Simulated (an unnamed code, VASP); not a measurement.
**HfB4H16 in VASP and in the unnamed code**

File INCAR:

```
ALGO = Normal ; EDIFF = 1E-6
ENCUT = 520 ; GGA = PE
ISIF = 2 ; ISMEAR = 0
LASPH = True ; LCHARG = True
LELF = True ; LREAL = Auto
LVHAR = True ; LWAVE = False
NBANDS = 35 ; NELM = 80
PREC = Accurate ; SIGMA = 0.01
```

The input KPOINTS:

```
k-points
0
Gamma
  1 1 1
```

POSCAR

```
HfB4H16
1.0
   13.2500000000      0.0000000000      0.0000000000
    0.0000000000     13.2500000000      0.0000000000
    0.0000000000      0.0000000000     13.0600000000
Hf B H
1 4 16
Direct
    0.4998898100      0.4999418900      0.5000045900
    0.5962150900      0.6054920800      0.6024770300
    0.4035652800      0.3943901900      0.6024762600
    0.6054694300      0.4035335800      0.3976569700
    0.3943094300      0.5963471700      0.3976562000
    0.6460203800      0.6602603800      0.6554188400
    0.5044566000      0.6019841500      0.6269885100
    0.6245267900      0.5148852800      0.6032197500
    0.5957637700      0.6295237700      0.5092940300
    0.3537600000      0.3396226400      0.6554180700
    0.4953230200      0.3978996200      0.6269885100
    0.3752528300      0.4849969800      0.6032189900
    0.4040158500      0.3703584900      0.5092932600
    0.6601554700      0.3537992500      0.3445635500
    0.6068988700      0.3791426400      0.4907419600
    0.5138067900      0.3989977400      0.3729004600
    0.6255720800      0.4963464200      0.3972925000
    0.3396226400      0.6460815100      0.3445643200
    0.3928807500      0.6207388700      0.4907419600
    0.4859728300      0.6008845300      0.3728996900
    0.3742090600      0.5035343400      0.3972925000
```

Input for the unnamed code:

```yaml
crystal:
  lattice:
    - [13.25, 0.0, 0.0]
    - [0.0, 13.25, 0.0]
    - [0.0, 0.0, 13.06]
  atoms:
    - { symbol: Hf, position: [0.49988981, 0.49994189, 0.50000459] }
    - { symbol: B, position: [0.59621509, 0.60549208, 0.60247703] }
    - { symbol: H, position: [0.64602038, 0.66026038, 0.65541884] }
    - { symbol: H, position: [0.5044566, 0.60198415, 0.62698851] }
    - { symbol: H, position: [0.62452679, 0.51488528, 0.60321975] }
    - { symbol: H, position: [0.59576377, 0.62952377, 0.50929403] }
    - { symbol: B, position: [0.40356528, 0.39439019, 0.60247626] }
    - { symbol: H, position: [0.35376, 0.33962264, 0.65541807] }
    - { symbol: H, position: [0.49532302, 0.39789962, 0.62698851] }
    - { symbol: H, position: [0.37525283, 0.48499698, 0.60321899] }
    - { symbol: H, position: [0.40401585, 0.37035849, 0.50929326] }
    - { symbol: B, position: [0.60546943, 0.40353358, 0.39765697] }
    - { symbol: H, position: [0.66015547, 0.35379925, 0.34456355] }
    - { symbol: H, position: [0.60689887, 0.37914264, 0.49074196] }
    - { symbol: H, position: [0.51380679, 0.39899774, 0.37290046] }
    - { symbol: H, position: [0.62557208, 0.49634642, 0.3972925] }
    - { symbol: B, position: [0.39430943, 0.59634717, 0.3976562] }
    - { symbol: H, position: [0.33962264, 0.64608151, 0.34456432] }
    - { symbol: H, position: [0.39288075, 0.62073887, 0.49074196] }
    - { symbol: H, position: [0.48597283, 0.60088453, 0.37289969] }
    - { symbol: H, position: [0.37420906, 0.50353434, 0.3972925] }
basis:
  ecutwfc: 420
  ecutrho_ratio: 4
kpoints:
  mp_grid: { grid: [1, 1, 1] }
hamiltonian:
  xc: pbe
scf:
  occupations: { method: gaussian, width: 0.01 }
output:
  forces: true
  eigenvalues: true
  populations: true
```

Alike in both runs: task single point; functional PBE; k mesh 1 × 1 × 1; occupations gaussian, width 0.01 eV; no spin polarisation.

```csv
,VASP,unnamed code
version,VASP 6.6.1,unnamed code
potentials or method,"VASP PAW PBE potentials, release 64 (Hf_pv, B, H)","scalar-relativistic, plane waves, PAW"
plane-wave cutoff (eV),520,420
valence electrons in the cell,38,54
```

|  | VASP | unnamed code | unnamed code less VASP |
| --- | --- | --- | --- |
| gap on the k mesh at the Fermi level (eV) | 6.28 | 6.27 | -0.004 |
| rms of the force components (eV/Å) | 0.097 | 0.094 | -0.0028 |

VASP's potentials hold 38 valence electrons a cell and the unnamed code's 54, so a difference there can come from the potentials and not from the codes. The unnamed code's warnings: structure snapped to symmetry.

Neither program's run includes spin-orbit coupling.

How long it took:

|  | VASP | unnamed code |
| --- | --- | --- |
| wall time | not given | 4 s |
| run on | 1 core | 4 threads |
| processor | Intel Xeon Platinum 8488C (Sapphire Rapids) | Intel Xeon Platinum 8488C (Sapphire Rapids) |
| launch command | `mpirun -np 1 vasp_gam > vasp.out` | `dft run input.yaml --threads 4 --pin off --max-ram 8192MiB --backend cpu --events-out ev --progress --plain --runs-dir out` |

Each run was timed once on a shared host, so it is rough. A time includes anything else that the run computed. The unnamed code was a development build.
